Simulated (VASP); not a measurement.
Input of a VASP 6.6.1 run:

INCAR

```
  PREC = Accurate
  ENCUT = 600
  EDIFF = 1E-7
  ISMEAR = -1
  SIGMA = 0.02
  LREAL = False
  LASPH = True
  NELM = 120
  ALGO = Normal
  ISIF = 3
  LWAVE = False
  LCHARG = False
  GGA = PE
  IBRION = 2
  NSW = 80
  EDIFFG = -0.005
  GGA_COMPAT = False
  NELMIN = 4
```

KPOINTS

```
regular mesh
0
Gamma
  4 4 4
```

Contents of POSCAR:

```
CdIn2O4
1.0
    0.0000000000      4.6110186847      4.6110186847
    4.6110186847      0.0000000000      4.6110186847
    4.6110186847      4.6110186847      0.0000000000
Cd In O
2 4 8
Direct
    0.2500000000      0.2500000000      0.2500000000
    0.0000000000      0.0000000000      0.0000000000
    0.1250000000      0.6250000000      0.6250000000
    0.6250000000      0.6250000000      0.6250000000
    0.6250000000      0.1250000000      0.6250000000
    0.6250000000      0.6250000000      0.1250000000
    0.8617459100      0.8617459100      0.8617459100
    0.8352377300      0.3882540900      0.3882540900
    0.3882540900      0.3882540900      0.8352377300
    0.3882540900      0.8352377300      0.3882540900
    0.8617459100      0.8617459100      0.4147622700
    0.8617459100      0.4147622700      0.8617459100
    0.3882540900      0.3882540900      0.3882540900
    0.4147622700      0.8617459100      0.8617459100
```

Potentials or basis: VASP PAW PBE potentials, release 64 (Cd, In_d, O).

Run with:

```console
$ cat potpaw_PBE.64/Cd/POTCAR potpaw_PBE.64/In_d/POTCAR potpaw_PBE.64/O/POTCAR > POTCAR
$ mpirun -np 1 vasp_std > vasp.out
```

Problem. Predict the relaxed cell.

Solution. a = 6.597 Å, b = 6.597 Å, c = 6.597 Å, α = 60.00°, β = 60.00°, γ = 60.00°.

Problem. What does it give for the relaxed volume?

Solution. 14.50 Å³/atom.

Problem. Predict the space group after relaxing (to 0.1 Å).

Solution. Fd-3m (No. 227).

Problem. What does it give for the band gap on the k mesh?

Solution. 0.89 eV (least direct gap 0.96 eV).

Forces in eV/Å, atoms in the order of the input:
```
Cd   0.000  0.000  0.000
Cd   0.000  0.000  0.000
In   0.000  0.000  0.000
In   0.000  0.000  0.000
In   0.000  0.000  0.000
In   0.000  0.000  0.000
O   -0.002 -0.002 -0.002
O    0.002 -0.002 -0.002
O   -0.002 -0.002  0.002
O   -0.002  0.002 -0.002
O    0.002  0.002 -0.002
O    0.002 -0.002  0.002
O    0.002  0.002  0.002
O   -0.002  0.002  0.002
```

Caveat: spin-orbit coupling is left out, which moves the levels of the heavy elements. A k mesh can miss the band edges.

Time and hardware: the PBE cell relaxation behind this (14 atoms in its input) took 14 min (wall time) on one MPI rank of Intel Xeon 6975P-C (Granite Rapids). The host was shared with other jobs, which can slow a run.
